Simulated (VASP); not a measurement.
# CoO (P1) in VASP: notebook, part 2 of 2

VASP 6.6.1. Earlier steps stand in the parts before.

### Step 5. Single point, PBEsol, collinear spin, ferromagnetic start

INCAR

```
SYSTEM = CoO
PREC     = Accurate       ! precision mode
ENCUT    = 520            ! plane-wave cutoff, eV
EDIFF    = 1E-7           ! SCF threshold, eV
ISMEAR   = 0              ! smearing method
SIGMA    = 0.1            ! smearing width, eV
LREAL    = .False.        ! projectors in reciprocal space
LASPH    = .True.         ! aspherical terms in the spheres
NELM     = 150            ! most SCF steps
ALGO     = Normal         ! electronic algorithm
ISIF     = 2              ! what is computed and relaxed
LWAVE    = .False.        ! write WAVECAR
LCHARG   = .False.        ! write CHGCAR
ISPIN    = 2              ! spin polarisation
MAGMOM   = 2.57 0.38      ! initial moments
LORBIT   = 11             ! projections on sites
LMAXMIX  = 4              ! l up to which the mixer works
GGA      = PS             ! functional
NBANDS   = 18             ! bands
```

KPOINTS

```
regular mesh
0
Gamma
  8 8 8
  0 0 0
```

POSCAR

```
CoO
1.0
    1.5210358742      0.8906656969      2.4636617863
   -1.4957237136      0.8860187619      2.4496992169
    0.0086317166     -1.7406833793      2.4438557178
Co O
1 1
Direct
    0.0142096477      0.0226664402     -0.0784363012
    0.5362004835      0.4572190186      0.5337932506
```

Potentials or basis: VASP PAW PBE potentials, release 64 (Co, O).

The run is started by

```console
$ cat potpaw_PBE.64/Co/POTCAR potpaw_PBE.64/O/POTCAR > POTCAR
$ mpirun -np 1 vasp_std > vasp.out
```

OUTCAR:

```text
SYSTEM = CoO
   PREC = Accurate
   ENCUT = 520
   EDIFF = 1E-7
   ISMEAR = 0
   LREAL = .False.
   LASPH = .True.
   NELM = 150
   ISIF = 2
   ISPIN = 2
   LORBIT = 11
   GGA = PS

 ion  position               nearest neighbor table
   1  0.014  0.023  0.922-   2 1.85   2 2.04   2 2.08   2 2.24   2 2.26   2 2.42
   2  0.536  0.457  0.534-   1 1.85   1 2.04   1 2.08   1 2.24   1 2.26   1 2.42

  Warning from LATTYP: Got some problem with cell dimensions!
  Tried to take original basis but could not verify dimensions!
  LATTYP: Found a triclinic cell.
 ALAT       =     3.0292680488
 B/A-ratio  =     0.9958826455
 C/A-ratio  =     0.9904748959
 COS(alpha) =     0.0057529358
 COS(beta)  =     0.4932960110
 COS(gamma) =     0.5063243687

  Lattice vectors:

 A1 = (  -1.5210358742,  -0.8906656969,  -2.4636617863)
 A2 = (  -3.0167595878,  -0.0046469350,  -0.0139625694)
 A3 = (  -0.0086317166,   1.7406833793,  -2.4438557178)

Analysis of symmetry for initial positions (statically):
=====================================================================
 Subroutine PRICEL returns:
 Original cell was already a primitive cell.

 Routine SETGRP: Setting up the symmetry group for a
 triclinic supercell.

 Subroutine GETGRP returns: Found  1 space group operations
 (whereof  1 operations were pure point group operations)
 out of a pool of  2 trial point group operations.

The static configuration has the point symmetry C_1 .

Analysis of symmetry for dynamics (positions and initial velocities):
=====================================================================
 Subroutine PRICEL returns:
 Original cell was already a primitive cell.

 Routine SETGRP: Setting up the symmetry group for a
 triclinic supercell.

 Subroutine GETGRP returns: Found  1 space group operations
 (whereof  1 operations were pure point group operations)
 out of a pool of  2 trial point group operations.

The dynamic configuration has the point symmetry C_1 .

Analysis of structural, dynamic, and magnetic symmetry:
=====================================================================
 Subroutine PRICEL returns:
 Original cell was already a primitive cell.

 Routine SETGRP: Setting up the symmetry group for a
 triclinic supercell.

 Subroutine GETGRP returns: Found  1 space group operations
 (whereof  1 operations were pure point group operations)
 out of a pool of  2 trial point group operations.

The overall configuration has the point symmetry C_1 .

 Subroutine INISYM returns: Found  1 space group operations
 (whereof  1 operations are pure point group operations),
 and found     1 'primitive' translations

----------------------------------------------------------------------------------------

                                     Primitive cell

  volume of cell :      19.4494

  direct lattice vectors                    reciprocal lattice vectors
     1.521035874  0.890665697  2.463661786     0.330572582  0.189027417  0.133470840
    -1.495723714  0.886018762  2.449699217    -0.332406097  0.190027370  0.136524721
     0.008631717 -1.740683379  2.443855718    -0.000050773 -0.381041122  0.137785749

  length of vectors
     3.029268049  3.003871656  3.000413955     0.403514636  0.406501186  0.405187922

  position of ions in fractional coordinates (direct lattice)
     0.014209648  0.022666440  0.921563699
[... 72 lines left out ...]
   ISPIN  =      2    spin polarized calculation?
   LNONCOLLINEAR =      F non collinear calculations
   LSORBIT =      F    spin-orbit coupling
   LASPH  =      T    aspherical Exc in radial PAW
   ENCUT  =  520.0 eV  38.22 Ry    6.18 a.u.   5.63  5.59  5.58*2*pi/ulx,y,z
   NELM   =    150;   NELMIN=  2; NELMDL= -5     # of ELM steps
   EDIFF  = 0.1E-06   stopping-criterion for ELM
   LREAL  =      F    real-space projection
   EDIFFG = 0.1E-05   stopping-criterion for IOM
   NSW    =      0    number of steps for IOM
   IBRION =     -1    ionic relax: 0-MD 1-quasi-New 2-CG
   NFREE  =      0    steps in history (QN), initial steepest desc. (CG)
   ISIF   =      2    stress and relaxation
   ISYM   =      2    0-nonsym 1-usesym 2-fastsym
   POTIM  = 0.5000    time-step for ionic-motion
   TEBEG  =    0.0;   TEEND  =   0.0 temperature during run
   PSTRESS=    0.0 pullay stress
   NELECT =      15.0000    total number of electrons
   NUPDOWN=      -1.0000    fix difference up-down
   EMIN   =  10.00;   EMAX   =-10.00  energy-range for DOS
   EFERMI =   0.00;   METHOD = LEGACY
   ISMEAR =     0;   SIGMA  =   0.10  broadening in eV -4-tet -1-fermi 0-gaus
   EFERMI_NEDOS =   21; number of points for ismear=-14 and -15
   IALGO  =     38    algorithm
   IMIX   =      4    mixing-type and parameters
     AMIX     =   0.40;   BMIX     =  1.00
     AMIX_MAG =   1.60;   BMIX_MAG =  1.00
  volume/ion in A,a.u.               =       9.72        65.63
  Fermi-wavevector in a.u.,A,eV,Ry     =   1.501307  2.837059 30.666482  2.253923
  Thomas-Fermi vector in A             =   2.612695
   LORBIT       =     11    0 simple, 1 ext, 2 COOP (PROOUT), +10 PAW based schemes
   GGA     = PS    functional components
   LHFCALC =     F    Hartree Fock is set to
   AEXX    =    0.0000 exact exchange contribution
   IVDW    =     0    specifies the selected vdW correction
   LEPSILON=     F    determine dielectric tensor
   LRPA    =     F    only Hartree local field effects (RPA)
 spin polarized calculation
 Gauss-broadening in eV      SIGMA  =   0.10
  energy-cutoff  :      520.00
  volume of cell :       19.45
 maximum number of plane-waves:       535
 NGX is ok and might be reduce to    24

 number of electron      15.0000000 magnetization       2.9284957

 Free energy of the ion-electron system (eV)
  ---------------------------------------------------
  ext. energy  EPLUGINS =         0.00000000
  ---------------------------------------------------
  free energy    TOTEN  =       -13.86385464 eV

  energy without entropy =      -13.84747997  energy(sigma->0) =      -13.85566730

 E-fermi :   7.7794     XC(G=0): -12.5887

 val. band max:        7.7791212463   @ k =   0.3750   0.1250  -0.0000
 cond. band min:       7.7799720400   @ k =   0.1250   0.3750  -0.0000
 fundamental gap:      0.0008507937
 Fermi energy:         7.7794202292

 spin component 1

 k-point     1 :       0.0000    0.0000    0.0000
  band No.  band energies     occupation
      1     -12.6085      1.00000
      2       2.6278      1.00000
      3       3.1681      1.00000
      4       3.2760      1.00000
      5       4.6415      1.00000
      6       4.6584      1.00000
[... 493 lines left out ...]
     17      35.4595      0.00000
     18      37.3369      0.00000

 [... further k-points ...]

 spin component 2

 k-point     1 :       0.0000    0.0000    0.0000
  band No.  band energies     occupation
      1     -12.0313      1.00000
      2       3.8990      1.00000
      3       4.2933      1.00000
      4       4.3874      1.00000
      5       6.7029      1.00000
      6       7.1935      1.00000
[... 493 lines left out ...]
     17      36.1231      0.00000
     18      37.8438      0.00000

 [... further k-points ...]

------------------------ aborting loop because EDIFF is reached ----------------------------------------

  FORCE on cell =-STRESS in cart. coord.  units (eV):
  Direction    XX          YY          ZZ          XY          YZ          ZX
  --------------------------------------------------------------------------------------
  -------------------------------------------------------------------------------------
  Total        0.2870899     -1.2774177     -0.4989077     -0.6080717     -0.3892888      1.1286873
  in kB       23.6494659   -105.2292160    -41.0982780    -50.0908265    -32.0682505     92.9773211
  external PRESSURE =     -40.8926760 kB  Pullay stress =       0.0000000 kB

 VOLUME and BASIS-vectors are now :
 -----------------------------------------------------------------------------
  energy-cutoff  :      520.00
  volume of cell :       19.45
      direct lattice vectors                 reciprocal lattice vectors
     1.521035874  0.890665697  2.463661786     0.330572582  0.189027417  0.133470840
    -1.495723714  0.886018762  2.449699217    -0.332406097  0.190027370  0.136524721
     0.008631717 -1.740683379  2.443855718    -0.000050773 -0.381041122  0.137785749

 POSITION                                       TOTAL-FORCE (eV/Angst)
 -----------------------------------------------------------------------------------
     -0.00433     -1.57141      2.34270         0.837667     -0.373928      0.685836
      0.13631     -0.04649      3.74558        -0.837667      0.373928     -0.685836
 -----------------------------------------------------------------------------------
    total drift:                               -0.000105      0.000110     -0.000099

  FREE ENERGIE OF THE ION-ELECTRON SYSTEM (eV)
  ---------------------------------------------------
  free  energy   TOTEN  =       -13.8638546366 eV

  energy  without entropy=      -13.8474799685  energy(sigma->0) =      -13.85566730

 total charge

# of ion       s       p       d       tot
------------------------------------------
    1        0.323   0.403   7.192   7.918
    2        1.554   3.410   0.000   4.964
--------------------------------------------------
tot          1.877   3.812   7.192  12.881

 magnetization (x)

# of ion       s       p       d       tot
------------------------------------------
    1        0.018   0.031   2.471   2.520
    2        0.028   0.310   0.000   0.337
--------------------------------------------------
tot          0.046   0.341   2.471   2.857
```

Run time: 1.8 min. Hardware: 1 thread of Intel Xeon Platinum 8488C (Sapphire Rapids), shared host; peak memory 0.26 GiB.

Results:

```
Free energy                                           : -13.8639 eV
Pressure                                              : -4.1 GPa
Largest force                                         : 1.145 eV/Å
Net moment                                            : 2.93 μB per cell
Site moments                                          : Co +2.52; O +0.34 μB
Valence electrons inside the program's atomic spheres : Co 7.92; O 4.96
```

Forces on the atoms (eV/Å):
```
Co   0.838 -0.374  0.686
O   -0.838  0.374 -0.686
```

Stress tensor (GPa, compression positive):
```
  2.36  -5.01   9.30
 -5.01 -10.52  -3.21
  9.30  -3.21  -4.11
```

Caveat: the stress differs along the axes, from -11 to 2 GPa; the PAW data sets were made with another functional, which shifts forces and pressure a little; a cell with one magnetic atom can't hold antiferromagnetic order, which such compounds often take; semilocal functionals often make such compounds metallic where correlation or magnetic order opens a gap, which also shifts bond lengths. With open d or f shells a metallic result of PBEsol can be an artefact of self-interaction; +U or a hybrid may open a gap.

### Step 6. Summary

| k mesh | gap on the mesh (eV) | pressure (GPa) | moment (μB) | largest force (eV/Å) |
| --- | --- | --- | --- | --- |
| 1 × 1 × 1 | - | -1.1 | 3.00 | 6.69 |
| 4 × 4 × 4 | none | -5.3 | 2.83 | 1.18 |
| 6 × 6 × 6 | none | -4.6 | 2.91 | 1.15 |
| 8 × 8 × 8 | none | -4.1 | 2.93 | 1.15 |

Alike in all rows: task single point; level PBEsol; potentials or basis VASP PAW PBE potentials, release 64 (Co, O); spin collinear, ferromagnetic start; cell as given; cutoff (eV) 520; smearing gaussian 0.1 eV.

Caveats: some runs use coarse meshes; the PAW data sets were made with another functional, which shifts forces and pressure a little; a cell with one magnetic atom can't hold antiferromagnetic order, which such compounds often take; semilocal functionals often make such compounds metallic where correlation or magnetic order opens a gap, which also shifts bond lengths (at least some runs); the stress differs along the axes, from -11 to 2 GPa (at least some runs).

Total energies depend on the potentials used, so only differences within one code and one set of settings carry meaning.
